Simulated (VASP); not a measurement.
# Si10SnO24 (a cell with a defect) in VASP: single point with r2SCANh

Aim: the single point of Si10SnO24 (a cell with a defect) with r2SCANh.

Everything below comes from runs of VASP 6.6.1. Logs are shortened: lines on timing, memory, paths and dates and some standing lists are left out, and cuts for length are marked.

### 1 The cell of the first run

The cell holds a defect, 35 atoms: a = 7.454 Å, b = 7.454 Å, c = 10.042 Å, α = 70.32°, β = 70.32°, γ = 71.37°.

### 2 Single point, r2SCANh

Input file POSCAR:

```
Si10SnO24
1.0
   -2.5104095100      4.3481568300      5.5092742100
    5.0208190300      0.0000000000      5.5092742100
    5.0208190300      8.6963136500      0.0000000000
Si Sn O
10 1 24
Direct
    0.3937421200      0.9392589200      0.0512415500
   -0.0242015400      0.0105577500      0.2961028200
    0.5091119100      0.5034075500      0.0031497100
    0.1113730500      0.5589320400      0.4363956900
    0.5995897100      0.0776233700      0.2090229200
    0.4087522500      0.9270439300      0.5433109000
    0.9249066000      0.4271740000      0.7689003400
    0.0027633200     -0.0151819900      0.7708746200
    0.1019558200      0.5479836900      0.9428539100
    0.5895807600      0.0831631200      0.7206058800
    0.5846294700      0.4874702400      0.4543111000
    0.0954178000      0.5009195400      0.3071133200
    0.5571556600      1.0018055400      0.0896872500
    0.0567652100      0.8043369000      0.4108588300
    0.5616012600      0.3171289400      0.1372667800
    0.1805815000      0.0159976500      0.1520551700
    0.6243662500      0.6741427600      0.2749089800
    0.3138422900      0.4488459900      0.4907798300
    0.8244131600      0.9863562800      0.2156549500
    0.4414398100      0.7106696300      0.0485189400
    0.8618989100      0.1755729400      0.3804151900
    0.4447278900      0.0481161600      0.3703924400
    0.9491908100      0.4520739000      0.0703616500
    0.0946189100      0.5015881000      0.7906253300
    0.5329075700      0.9947872900      0.6179736000
    0.0746151500      0.7950939100      0.8946608500
    0.6077796000      0.3050661200      0.6505110300
    0.1730315800      0.0027475900      0.6175693500
    0.7022768700      0.5121577200      0.8616217200
    0.3368874300      0.4798444600      0.9494723500
    0.8024838400      0.9563905500      0.7543267500
    0.4719670100      0.6965316700      0.5768020600
    0.9567166000      0.1848509600      0.8223136700
    0.4178872800      0.0581953300      0.8762280700
    0.9353419500      0.5000669300      0.5962081500
```

Input file INCAR.step1:

```
SYSTEM = Si10SnO24
ALGO     = Normal         ! electronic algorithm
EDIFF    = 1E-5           ! SCF threshold, eV
ENCUT    = 580            ! plane-wave cutoff, eV
GGA      = PE             ! functional
GGA_COMPAT= .False.      
ISIF     = 2              ! what is computed and relaxed
ISMEAR   = -1             ! smearing method
LASPH    = .True.         ! aspherical terms in the spheres
LREAL    = Auto         
LWAVE    = .True.         ! write WAVECAR
NBANDS   = 122            ! bands
NELECT   = 202.0        
NELM     = 120            ! most SCF steps
PREC     = Accurate       ! precision mode
SIGMA    = 0.01           ! smearing width, eV
```

Input file INCAR.step2:

```
SYSTEM = Si10SnO24
AEXX     = 0.1            ! exact-exchange fraction
ALGO     = Normal         ! electronic algorithm
EDIFF    = 1E-6           ! SCF threshold, eV
ENCUT    = 580            ! plane-wave cutoff, eV
GGA_COMPAT= .False.      
ISIF     = 2              ! what is computed and relaxed
ISMEAR   = -1             ! smearing method
ISTART   = 1            
LASPH    = .True.         ! aspherical terms in the spheres
LCHARG   = .True.         ! write CHGCAR
LELF     = .True.         ! ELF
LHFCALC  = .True.         ! exact exchange
LMIXTAU  = .True.       
LREAL    = Auto         
LVHAR    = .True.       
LWAVE    = .False.        ! write WAVECAR
METAGGA  = R2SCAN         ! meta-GGA
NBANDS   = 122            ! bands
NELECT   = 202.0        
NELM     = 120            ! most SCF steps
PREC     = Accurate       ! precision mode
PRECFOCK = Fast         
SIGMA    = 0.01           ! smearing width, eV
```

Input file KPOINTS:

```
k-points
0
Gamma
  1 1 1
  0 0 0
```

Potentials or basis: VASP PAW PBE potentials, release 64 (Si, Sn_d, O).

On the command line:

```console
cat potpaw_PBE.64/Si/POTCAR potpaw_PBE.64/Sn_d/POTCAR potpaw_PBE.64/O/POTCAR > POTCAR
cp INCAR.step1 INCAR
mpirun -np 1 vasp_gam > vasp.out
cp INCAR.step2 INCAR
mpirun -np 1 vasp_gam > vasp.out
```

OUTCAR:

```text
SYSTEM = Si10SnO24
   AEXX = 0.1
   EDIFF = 1E-6
   ENCUT = 580
   ISIF = 2
   ISMEAR = -1
   ISTART = 1
   LASPH = .True.
   LHFCALC = .True.
   LREAL = Auto
   METAGGA = R2SCAN
   NELECT = 202.0
   NELM = 120
   PREC = Accurate
   PRECFOCK = Fast

 ion  position               nearest neighbor table
   1  0.394  0.939  0.051-  16 1.61  13 1.63  20 1.63  34 1.66  10 3.11   5 3.11
   2  0.976  0.011  0.296-  21 1.58  14 1.65  19 1.67  16 1.71   5 3.06
   3  0.509  0.503  0.003-  15 1.63  30 1.63  20 1.63  29 1.65
   4  0.111  0.559  0.436-  12 1.55  18 1.65  14 1.69  35 1.72   7 3.10  11 3.45
   5  0.600  0.078  0.209-  19 1.61  22 1.63  13 1.64  15 1.65   2 3.06   1 3.11   6 3.13
   6  0.409  0.927  0.543-  32 1.58  22 1.64  25 1.64  28 1.65   8 3.12   5 3.13  11 3.42
   7  0.925  0.427  0.769-  35 1.62  24 1.63  29 1.65  33 1.66   9 3.00   4 3.10
   8  0.003  0.985  0.771-  26 1.62  28 1.63  33 1.64  31 1.64  10 3.10   9 3.11   6 3.12
   9  0.102  0.548  0.943-  23 1.54  30 1.68  24 1.70  26 1.70   7 3.00   8 3.11
  10  0.590  0.083  0.721-  27 1.60  25 1.61  31 1.65  34 1.65   8 3.10   1 3.11  11 3.29
  11  0.585  0.487  0.454-  17 1.87  27 2.01  18 2.02  32 2.10  21 2.70  10 3.29   6 3.42   4 3.45

  12  0.095  0.501  0.307-   4 1.55
  13  0.557  0.002  0.090-   1 1.63   5 1.64
  14  0.057  0.804  0.411-   2 1.65   4 1.69
  15  0.562  0.317  0.137-   3 1.63   5 1.65
  16  0.181  0.016  0.152-   1 1.61   2 1.71
  17  0.624  0.674  0.275-  11 1.87
  18  0.314  0.449  0.491-   4 1.65  11 2.02
  19  0.824  0.986  0.216-   5 1.61   2 1.67
  20  0.441  0.711  0.049-   1 1.63   3 1.63
  21  0.862  0.176  0.380-   2 1.58  11 2.70
  22  0.445  0.048  0.370-   5 1.63   6 1.64
  23  0.949  0.452  0.070-   9 1.54
  24  0.095  0.502  0.791-   7 1.63   9 1.70
  25  0.533  0.995  0.618-  10 1.61   6 1.64
  26  0.075  0.795  0.895-   8 1.62   9 1.70
  27  0.608  0.305  0.651-  10 1.60  11 2.01
  28  0.173  0.003  0.618-   8 1.63   6 1.65
  29  0.702  0.512  0.862-   7 1.65   3 1.65
  30  0.337  0.480  0.949-   3 1.63   9 1.68
  31  0.802  0.956  0.754-   8 1.64  10 1.65
  32  0.472  0.697  0.577-   6 1.58  11 2.10
  33  0.957  0.185  0.822-   8 1.64   7 1.66
  34  0.418  0.058  0.876-  10 1.65   1 1.66
  35  0.935  0.500  0.596-   7 1.62   4 1.72

  LATTYP: Found a base centered monoclinic cell.
 ALAT       =    12.1085520629
 B/A-ratio  =     0.7181959996
 C/A-ratio  =     0.8293013073
 COS(beta)  =    -0.4146506542

  Lattice vectors:

 A1 = (   2.5104095100,  -4.3481568300,  -5.5092742100)
 A2 = (  -5.0208190300,   0.0000000000,  -5.5092742100)
 A3 = (   5.0208190300,   8.6963136500,   0.0000000000)

Analysis of symmetry for initial positions (statically):
=====================================================================
 Subroutine PRICEL returns:
 Original cell was already a primitive cell.

 Routine SETGRP: Setting up the symmetry group for a
 base centered monoclinic supercell.

 Subroutine GETGRP returns: Found  1 space group operations
 (whereof  1 operations were pure point group operations)
 out of a pool of  4 trial point group operations.

The static configuration has the point symmetry C_1 .

Analysis of symmetry for dynamics (positions and initial velocities):
=====================================================================
 Subroutine PRICEL returns:
 Original cell was already a primitive cell.

 Routine SETGRP: Setting up the symmetry group for a
 base centered monoclinic supercell.

 Subroutine GETGRP returns: Found  1 space group operations
 (whereof  1 operations were pure point group operations)
 out of a pool of  4 trial point group operations.

The dynamic configuration has the point symmetry C_1 .

 Subroutine INISYM returns: Found  1 space group operations
 (whereof  1 operations are pure point group operations),
 and found     1 'primitive' translations

----------------------------------------------------------------------------------------

                                     Primitive cell

  volume of cell :     481.0987

  direct lattice vectors                    reciprocal lattice vectors
    -2.510409510  4.348156830  5.509274210    -0.099585346  0.057495626  0.090756056
     5.020819030  0.000000000  5.509274210     0.099585346 -0.057495626  0.090756056
     5.020819030  8.696313650  0.000000000     0.049792673  0.086243439 -0.045378028

  length of vectors
     7.453906764  7.453906764 10.041638055     0.146491126  0.146491126  0.109436770

  position of ions in fractional coordinates (direct lattice)
     0.393742120  0.939258920  0.051241550
     0.975798460  0.010557750  0.296102820
     0.509111910  0.503407550  0.003149710
     0.111373050  0.558932040  0.436395690
     0.599589710  0.077623370  0.209022920
     0.408752250  0.927043930  0.543310900
[... 27 lines left out ...]
     0.417887280  0.058195330  0.876228070
     0.935341950  0.500066930  0.596208150

  ion indices of the primitive-cell ions
   primitive index   ion index
                 1           1
                 2           2
                 3           3
                 4           4
                 5           5
                 6           6
[... 27 lines left out ...]
                34          34
                35          35

----------------------------------------------------------------------------------------

 KPOINTS: k-points

Automatic generation of k-mesh.
 Grid dimensions read from file:
 generate k-points for:    1    1    1

 Generating k-lattice:

  Cartesian coordinates                     Fractional coordinates (reciprocal lattice)
    -0.099585346  0.057495626  0.090756056     1.000000000  0.000000000  0.000000000
     0.099585346 -0.057495626  0.090756056    -0.000000000  1.000000000  0.000000000
     0.049792673  0.086243439 -0.045378028     0.000000000  0.000000000  1.000000000

  Length of vectors
     0.146491126  0.146491126  0.109436770

  Shift w.r.t. Gamma in fractional coordinates (k-lattice)
     0.000000000  0.000000000  0.000000000

 Subroutine IBZKPT returns following result:
 ===========================================

 Found      1 irreducible k-points:

 Following reciprocal coordinates:
            Coordinates               Weight
  0.000000  0.000000  0.000000      1.000000
   k-points           NKPTS =      1   k-points in BZ     NKDIM =      1   number of bands    NBANDS=    122
   number of dos      NEDOS =    301   number of ions     NIONS =     35
   total plane-waves  NPLWV = 288000
   dimension x,y,z NGX =    60 NGY =   60 NGZ =   80
   dimension x,y,z NGXF=   120 NGYF=  120 NGZF=  160
   ions per type =              10   1  24
   NGX,Y,Z   is equivalent  to a cutoff of  13.38, 13.38, 13.24 a.u.
   NGXF,Y,Z  is equivalent  to a cutoff of  26.76, 26.76, 26.49 a.u.
 SYSTEM =  Si10SnO24
   PREC   = accura    normal or accurate (medium, high low for compatibility)
   ISTART =      1    job   : 0-new  1-cont  2-samecut
   ICHARG =      0    charge: 1-file 2-atom 10-const
   ISPIN  =      1    spin polarized calculation?
   LNONCOLLINEAR =      F non collinear calculations
   LSORBIT =      F    spin-orbit coupling
   LASPH  =      T    aspherical Exc in radial PAW
   ENCUT  =  580.0 eV  42.63 Ry    6.53 a.u.  14.64 14.64 19.72*2*pi/ulx,y,z
   NELM   =    120;   NELMIN=  2; NELMDL=  0     # of ELM steps
   EDIFF  = 0.1E-05   stopping-criterion for ELM
   LREAL  =      T    real-space projection
   EDIFFG = 0.1E-04   stopping-criterion for IOM
   NSW    =      0    number of steps for IOM
   IBRION =     -1    ionic relax: 0-MD 1-quasi-New 2-CG
   NFREE  =      0    steps in history (QN), initial steepest desc. (CG)
   ISIF   =      2    stress and relaxation
   ISYM   =      3    0-nonsym 1-usesym 2-fastsym
   POTIM  = 0.5000    time-step for ionic-motion
   TEBEG  =    0.0;   TEEND  =   0.0 temperature during run
   PSTRESS=    0.0 pullay stress
   NELECT =     202.0000    total number of electrons
   NUPDOWN=      -1.0000    fix difference up-down
   EMIN   =  10.00;   EMAX   =-10.00  energy-range for DOS
   EFERMI =   0.00;   METHOD = LEGACY
   ISMEAR =    -1;   SIGMA  =   0.01  broadening in eV -4-tet -1-fermi 0-gaus
   EFERMI_NEDOS =   21; number of points for ismear=-14 and -15
   IALGO  =     38    algorithm
   IMIX   =      1    mixing-type and parameters
     AMIX     =   0.40;   BMIX     =  1.00
     AMIX_MAG =   1.60;   BMIX_MAG =  1.00
  volume/ion in A,a.u.               =      13.75        92.76
  Fermi-wavevector in a.u.,A,eV,Ry     =   1.225878  2.316573 20.446519  1.502777
  Thomas-Fermi vector in A             =   2.360900
   LORBIT       =      0    0 simple, 1 ext, 2 COOP (PROOUT), +10 PAW based schemes
   METAGGA = R2SCAN    functional components
   LHFCALC =     T    Hartree Fock is set to
   PRECFOCK=fast      Normal, Fast or Accurate (Low or Medium for compatibility)
   ENCUT4O =  -1.0   cutoff for four orbital integrals eV
   NKREDX  =     1    reduce k-point grid by
   NKREDY  =     1    reduce k-point grid by
   NKREDZ  =     1    reduce k-point grid by
   AEXX    =    0.1000 exact exchange contribution
   HFSCREEN=    0.0000 screening length (either q_TF or 0.3 A-1)
   HFSCREENC=   0.0000 screening length for correlation (either q_TF or 0.3 A-1)
   ENCUTFOCK=  -1.0 apply spherical cutoff to Coloumb kernel
   IVDW    =     0    specifies the selected vdW correction
   LEPSILON=     F    determine dielectric tensor
   LRPA    =     F    only Hartree local field effects (RPA)
 non-spin polarized calculation
  energy-cutoff  :      580.00
  volume of cell :      481.10
 maximum number of plane-waves:      7637
 NGX is ok and might be reduce to    60
  NGX = 30; NGY = 30; NGZ = 40

 number of electron     201.9999998 magnetization

 Free energy of the ion-electron system (eV)
  ---------------------------------------------------
  ext. energy  EPLUGINS =         0.00000000
  ---------------------------------------------------
  free energy    TOTEN  =      -359.99826498 eV

  energy without entropy =     -359.99826498  energy(sigma->0) =     -359.99826498

 E-fermi :   2.0123     XC(G=0):  -8.7794

 val. band max:        1.7736232403   @ k =   0.0000   0.0000   0.0000
 cond. band min:       5.1262035532   @ k =   0.0000   0.0000   0.0000
 fundamental gap:      3.3525803129
 Fermi energy:         2.0123029797

 k-point     1 :       0.0000    0.0000    0.0000
  band No.  band energies     occupation
      1     -21.7754      2.00000
      2     -21.3602      2.00000
      3     -21.3234      2.00000
      4     -21.1131      2.00000
      5     -20.9551      2.00000
      6     -20.8578      2.00000
[... 105 lines left out ...]
    112      10.0821      0.00000
    113      10.2128      0.00000
 [bands above 113 left out]

------------------------ aborting loop because EDIFF is reached ----------------------------------------

  FORCE on cell =-STRESS in cart. coord.  units (eV):
  Direction    XX          YY          ZZ          XY          YZ          ZX
  --------------------------------------------------------------------------------------
  -------------------------------------------------------------------------------------
  Total       -0.3948163      9.9893599      7.6322386      2.1980928      0.6545200      3.7564375
  in kB       -1.3148356     33.2670352     25.4172391      7.3201918      2.1797132     12.5098643
  external PRESSURE =      19.1231462 kB  Pullay stress =       0.0000000 kB

 VOLUME and BASIS-vectors are now :
 -----------------------------------------------------------------------------
  energy-cutoff  :      580.00
  volume of cell :      481.10
      direct lattice vectors                 reciprocal lattice vectors
    -2.510409510  4.348156830  5.509274210    -0.099585346  0.057495626  0.090756056
     5.020819030  0.000000000  5.509274210     0.099585346 -0.057495626  0.090756056
     5.020819030  8.696313650  0.000000000     0.049792673  0.086243439 -0.045378028

 POSITION                                       TOTAL-FORCE (eV/Angst)
 -----------------------------------------------------------------------------------
      3.98467      2.15767      7.34387        -0.047064     -0.039857      0.084478
     -0.90997      6.81793      5.43411        -0.089365     -0.076343     -0.009264
      1.26525      2.24109      5.57825         0.036612      0.043159      0.029455
      4.71777      4.27930      3.69289         0.033959      0.010554     -0.114595
     -0.06602      4.42484      3.73095        -0.026544     -0.138650      0.073893
      6.35625      6.50212      7.35927         0.056700      0.002561      0.021090
[... 27 lines left out ...]
      3.64250      9.43699      2.62287        -0.279347      0.236054      0.112046
      3.15611      9.25183      7.90806        -0.146784      0.291296      0.231587
 -----------------------------------------------------------------------------------
    total drift:                               -0.002976      0.008159      0.000647

  FREE ENERGIE OF THE ION-ELECTRON SYSTEM (eV)
  ---------------------------------------------------
  free  energy   TOTEN  =      -359.9982649751 eV

  energy  without entropy=     -359.9982649751  energy(sigma->0) =     -359.99826498
```

It took 14 min on 1 thread of AMD EPYC 7R43 (Zen 3), shared host; peak memory 0.71 GiB.

What came out:

```
Free energy   : -359.9983 eV
Largest force : 0.681 eV/Å
```

Forces in eV/Å, atoms in the order of the input:
```
Si  -0.047 -0.040  0.084
Si  -0.089 -0.076 -0.009
Si   0.037  0.043  0.029
Si   0.034  0.011 -0.115
Si  -0.027 -0.139  0.074
Si   0.057  0.003  0.021
Si   0.024 -0.095 -0.073
Si   0.011  0.042 -0.025
Si  -0.050  0.045  0.042
Si   0.020  0.041 -0.034
Sn   0.359  0.095 -0.174
O    0.387  0.504  0.230
O    0.320  0.042 -0.211
O   -0.235 -0.267 -0.115
O   -0.196 -0.239 -0.120
O   -0.103  0.183 -0.114
O    0.085  0.315 -0.293
O    0.112 -0.274  0.198
O    0.461  0.153  0.065
O   -0.039 -0.122  0.102
O   -0.372 -0.144 -0.166
O   -0.314  0.263  0.040
O   -0.293 -0.275  0.549
O    0.345  0.117 -0.374
O    0.193 -0.020 -0.057
O   -0.207 -0.348 -0.153
O   -0.337 -0.268 -0.264
O   -0.041  0.390 -0.077
O   -0.148  0.219 -0.083
O    0.290  0.049  0.027
O    0.249 -0.066  0.276
O    0.074 -0.351  0.260
O   -0.133 -0.320  0.115
O   -0.279  0.236  0.112
O   -0.147  0.291  0.232
```

Levels at points of the mesh, in eV from the Fermi level:
```csv
k point,band 99,band 100,band 101,band 102,band 103,band 104
"(0.00, 0.00, 0.00)",-0.43,-0.41,-0.24,3.11,4.95,6.52
```

Caveat: the k points lie up to 0.92 Å⁻¹ apart; the cell carries a net charge on a neutralising background, which shifts energy and pressure; the cell is charged against a uniform background, so pressure and absolute levels hang on convention; the PAW data sets were made with another functional, which shifts forces and pressure a little; spin-orbit coupling is left out, which moves the levels of the heavy elements.
